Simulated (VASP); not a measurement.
# Sb2TeO4 (P6mm) in VASP: single point with PBE

Aim: the single point of Sb2TeO4 with PBE.

All numbers are computed with VASP 6.6.1; they aren't measurements. Logs are shortened: lines on timing, memory, paths and dates and some standing lists are left out, and cuts for length are marked.

## 1. The cell of the first run

It takes space group P6mm (No. 183, hexagonal). The conventional cell has a = 5.755 Å, b = 5.755 Å, c = 6.814 Å, α = 90.00°, β = 90.00°, γ = 120.00°. Sb (site symmetry 3m) has 2 O at 1.82 to 1.84 Å within 2.4 Å. Te (site symmetry 6mm) has 6 Sb at 3.39 Å and 12 O at 3.52 to 4.16 Å within 4.5 Å. Within 2.4 Å of O (site symmetry 3m) lie 1 Sb at 1.84 Å. O (site symmetry 3m) has 1 Sb at 1.82 Å within 2.4 Å.

The cell was generated, and may not be a known phase.

## 2. Single point, PBE

Contents of INCAR:

```
PREC = Accurate
ENCUT = 600
EDIFF = 1E-6
ISMEAR = 0
SIGMA = 0.15
LREAL = F
LASPH = T
NELM = 120
ALGO = Normal
ISIF = 2
LWAVE = F
LCHARG = F
GGA = PE
NBANDS = 29
GGA_COMPAT = F
```

Contents of KPOINTS:

```
regular mesh
0
Gamma
  3 3 2
```

Contents of POSCAR:

```
Sb2TeO4
1.0
    5.7551311905      0.0000000034      0.0000000000
   -2.8775655982      4.9840898114      0.0000000000
    0.0000000000      0.0000000000      6.8139677895
Sb Te O
2 1 4
Direct
    0.3333333333      0.6666666667      0.0451284077
    0.6666666667      0.3333333333      0.0451284077
    0.0000000000      0.0000000000      0.9452811570
    0.3333333333      0.6666666667      0.7751590010
    0.6666666667      0.3333333333      0.7751590010
    0.3333333333      0.6666666667      0.3128933279
    0.6666666667      0.3333333333      0.3128933279
```

Potentials or basis: VASP PAW PBE potentials, release 64 (Sb, Te, O).

On the command line:

```sh
$ cat potpaw_PBE.64/Sb/POTCAR potpaw_PBE.64/Te/POTCAR potpaw_PBE.64/O/POTCAR > POTCAR
$ mpirun -np 1 vasp_std > vasp.out
```

OUTCAR:

```text
PREC = Accurate
   ENCUT = 600
   EDIFF = 1E-6
   ISMEAR = 0
   LREAL = F
   LASPH = T
   NELM = 120
   ISIF = 2
   GGA = PE

 ion  position               nearest neighbor table
   1  0.333  0.667  0.045-   6 1.82   4 1.84   2 3.32   2 3.32   2 3.32   3 3.39   3 3.39   3 3.39

   2  0.667  0.333  0.045-   7 1.82   5 1.84   1 3.32   1 3.32   1 3.32   3 3.39   3 3.39   3 3.39

   3  0.000  0.000  0.945-   1 3.39   2 3.39   2 3.39   1 3.39   2 3.39   1 3.39
   4  0.333  0.667  0.775-   1 1.84
   5  0.667  0.333  0.775-   2 1.84
   6  0.333  0.667  0.313-   1 1.82
   7  0.667  0.333  0.313-   2 1.82

  LATTYP: Found a hexagonal cell.
 ALAT       =     5.7551311905
 C/A-ratio  =     1.1839813141

  Lattice vectors:

 A1 = (   5.7551311905,   0.0000000034,   0.0000000000)
 A2 = (  -2.8775655982,   4.9840898114,   0.0000000000)
 A3 = (   0.0000000000,   0.0000000000,   6.8139677895)

Analysis of symmetry for initial positions (statically):
=====================================================================
 Subroutine PRICEL returns:
 Original cell was already a primitive cell.

 Routine SETGRP: Setting up the symmetry group for a
 hexagonal supercell.

 Subroutine GETGRP returns: Found 12 space group operations
 (whereof 12 operations were pure point group operations)
 out of a pool of 24 trial point group operations.

The static configuration has the point symmetry C_6v.

Analysis of symmetry for dynamics (positions and initial velocities):
=====================================================================
 Subroutine PRICEL returns:
 Original cell was already a primitive cell.

 Routine SETGRP: Setting up the symmetry group for a
 hexagonal supercell.

 Subroutine GETGRP returns: Found 12 space group operations
 (whereof 12 operations were pure point group operations)
 out of a pool of 24 trial point group operations.

The dynamic configuration has the point symmetry C_6v.

 Subroutine INISYM returns: Found 12 space group operations
 (whereof 12 operations are pure point group operations),
 and found     1 'primitive' translations

----------------------------------------------------------------------------------------

                                     Primitive cell
[... 82 lines left out ...]
   EDIFF  = 0.1E-05   stopping-criterion for ELM
   LREAL  =      F    real-space projection
   EDIFFG = 0.1E-04   stopping-criterion for IOM
   NSW    =      0    number of steps for IOM
   IBRION =     -1    ionic relax: 0-MD 1-quasi-New 2-CG
   NFREE  =      0    steps in history (QN), initial steepest desc. (CG)
   ISIF   =      2    stress and relaxation
   ISYM   =      2    0-nonsym 1-usesym 2-fastsym
   POTIM  = 0.5000    time-step for ionic-motion
   TEBEG  =    0.0;   TEEND  =   0.0 temperature during run
   PSTRESS=    0.0 pullay stress
   NELECT =      40.0000    total number of electrons
   NUPDOWN=      -1.0000    fix difference up-down
   EMIN   =  10.00;   EMAX   =-10.00  energy-range for DOS
   EFERMI =   0.00;   METHOD = LEGACY
   ISMEAR =     0;   SIGMA  =   0.15  broadening in eV -4-tet -1-fermi 0-gaus
   EFERMI_NEDOS =   21; number of points for ismear=-14 and -15
   IALGO  =     38    algorithm
   IMIX   =      4    mixing-type and parameters
     AMIX     =   0.40;   BMIX     =  1.00
     AMIX_MAG =   1.60;   BMIX_MAG =  1.00
  volume/ion in A,a.u.               =      27.92       188.43
  Fermi-wavevector in a.u.,A,eV,Ry     =   0.964749  1.823112 12.663501  0.930741
  Thomas-Fermi vector in A             =   2.094407
   LORBIT       =      0    0 simple, 1 ext, 2 COOP (PROOUT), +10 PAW based schemes
   GGA     = PE    functional components
   LHFCALC =     F    Hartree Fock is set to
   AEXX    =    0.0000 exact exchange contribution
   IVDW    =     0    specifies the selected vdW correction
   LEPSILON=     F    determine dielectric tensor
   LRPA    =     F    only Hartree local field effects (RPA)
 non-spin polarized calculation
 Gauss-broadening in eV      SIGMA  =   0.15
  energy-cutoff  :      600.00
  volume of cell :      195.45
 maximum number of plane-waves:      6556
 NGX is ok and might be reduce to    48

 number of electron      39.9999993 magnetization

 Free energy of the ion-electron system (eV)
  ---------------------------------------------------
  ext. energy  EPLUGINS =         0.00000000
  ---------------------------------------------------
  free energy    TOTEN  =       -29.56891722 eV

  energy without entropy =      -29.56785793  energy(sigma->0) =      -29.56838758

 E-fermi :   0.1252     XC(G=0):  -7.4121

 val. band max:       -0.1778995506   @ k =   0.3333   0.0000   0.5000
 cond. band min:       0.3536549315   @ k =   0.0000   0.0000   0.0000
 fundamental gap:      0.5315544822
 Fermi energy:         0.1252049864

 k-point     1 :       0.0000    0.0000    0.0000
  band No.  band energies     occupation
      1     -17.5532      2.00000
      2     -17.2381      2.00000
      3     -17.1882      2.00000
      4     -17.0635      2.00000
      5     -10.2597      2.00000
      6      -7.6918      2.00000
[... 181 lines left out ...]
     28       6.9187      0.00000
     29       7.6041      0.00000

------------------------ aborting loop because EDIFF is reached ----------------------------------------

  FORCE on cell =-STRESS in cart. coord.  units (eV):
  Direction    XX          YY          ZZ          XY          YZ          ZX
  --------------------------------------------------------------------------------------
  -------------------------------------------------------------------------------------
  Total        0.1652225      0.1652225      2.6941692     -0.0000000      0.0000000      0.0000000
  in kB        1.3543740      1.3543740     22.0848413     -0.0000000      0.0000000      0.0000000
  external PRESSURE =       8.2645298 kB  Pullay stress =       0.0000000 kB

 VOLUME and BASIS-vectors are now :
 -----------------------------------------------------------------------------
  energy-cutoff  :      600.00
  volume of cell :      195.45
      direct lattice vectors                 reciprocal lattice vectors
     5.755131191  0.000000003  0.000000000     0.173757985  0.100319220  0.000000000
    -2.877565598  4.984089811  0.000000000    -0.000000000  0.200638439  0.000000000
     0.000000000  0.000000000  6.813967790     0.000000000  0.000000000  0.146757371

 POSITION                                       TOTAL-FORCE (eV/Angst)
 -----------------------------------------------------------------------------------
     -0.00000      3.32273      0.30750         0.000000     -0.000000     -0.028319
      2.87757      1.66136      0.30750        -0.000000      0.000000     -0.028319
      0.00000      0.00000      6.44112         0.000000     -0.000000     -0.079279
     -0.00000      3.32273      5.28191         0.000000      0.000000     -0.338096
      2.87757      1.66136      5.28191        -0.000000     -0.000000     -0.338096
     -0.00000      3.32273      2.13205        -0.000000      0.000000      0.406054
      2.87757      1.66136      2.13205         0.000000     -0.000000      0.406054
 -----------------------------------------------------------------------------------
    total drift:                               -0.000000     -0.000000      0.000010

  FREE ENERGIE OF THE ION-ELECTRON SYSTEM (eV)
  ---------------------------------------------------
  free  energy   TOTEN  =       -29.5689172187 eV

  energy  without entropy=      -29.5678579324  energy(sigma->0) =      -29.56838758
```

Wall time 59 s (1 thread of Intel Xeon (Emerald Rapids), shared host); peak memory 0.36 GiB.

Results:

```yaml
Free_energy: -29.5689 eV
Pressure: 0.8 GPa
Largest_force: 0.406 eV/Å
Band_gap_on_the_k_mesh: 0.53 eV (least direct gap 0.67 eV)
```

Forces on the atoms (eV/Å):
```
Sb   0.000  0.000 -0.028
Sb   0.000  0.000 -0.028
Te   0.000  0.000 -0.079
O    0.000  0.000 -0.338
O    0.000  0.000 -0.338
O    0.000  0.000  0.406
O    0.000  0.000  0.406
```

Caveat: the k points lie up to 0.46 Å⁻¹ apart; semilocal functionals underestimate gaps, and a narrow one can read as zero; spin-orbit coupling is left out, which moves the levels of the heavy elements; this functional lacks dispersion, which binds layers or chains, so the pressure and a relaxed spacing across them are unreliable.
